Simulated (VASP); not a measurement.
# Ca3SbP: single point with LDA

Crystal: Ca3SbP.

```
Ca Sb P
1.0
     5.38244    0.00000    0.00000
     0.00000    5.38244    0.00000
     0.00000    0.00000    5.38244
Ca Sb P
3 1 1
Direct
  0.00000 0.50000 0.50000
  0.50000 0.00000 0.50000
  0.50000 0.50000 0.00000
  0.00000 0.00000 0.00000
  0.50000 0.50000 0.50000
```

* Program: VASP 6.6.1
* Task: single point
* Functional: LDA
* Potentials or basis: VASP PAW LDA potentials, release 64 (Ca_sv, Sb, P)
* Cutoff: 500 eV
* k mesh: 6 × 6 × 6
* Occupations: gaussian, width 0.05 eV
* Spin: no spin polarisation

| Quantity | Value |
| --- | --- |
| Pressure | -2.7 GPa |
| Band gap on the k mesh | 0.52 eV |

Levels at points of the mesh, in eV from the valence-band top:
```tsv
k point	band 16	band 17	band 18	band 19	band 20	band 21	band 22	band 23	band 24	band 25
(0.00, 0.00, 0.00)	-1.80	-1.80	0.00	0.00	0.00	0.52	0.58	0.58	0.93	0.93
(0.50, 0.00, 0.00)	-2.37	-1.70	-1.70	-0.98	-0.98	1.23	1.46	1.59	2.52	2.59
(0.50, 0.50, 0.00)	-3.39	-1.88	-1.28	-1.28	-0.94	1.68	1.68	1.71	2.04	2.59
(0.50, 0.50, 0.50)	-3.18	-3.18	-1.65	-1.65	-1.65	1.87	1.87	1.87	2.63	2.76
```

Wall time 84 s on 1 thread of Intel Xeon 8481C, with other jobs on the host, peak memory 0.24 GiB.

Caveat: semilocal functionals underestimate gaps, and a narrow one can read as zero; spin-orbit coupling is left out, which moves the levels of the heavy elements. A k mesh can miss the band edges.
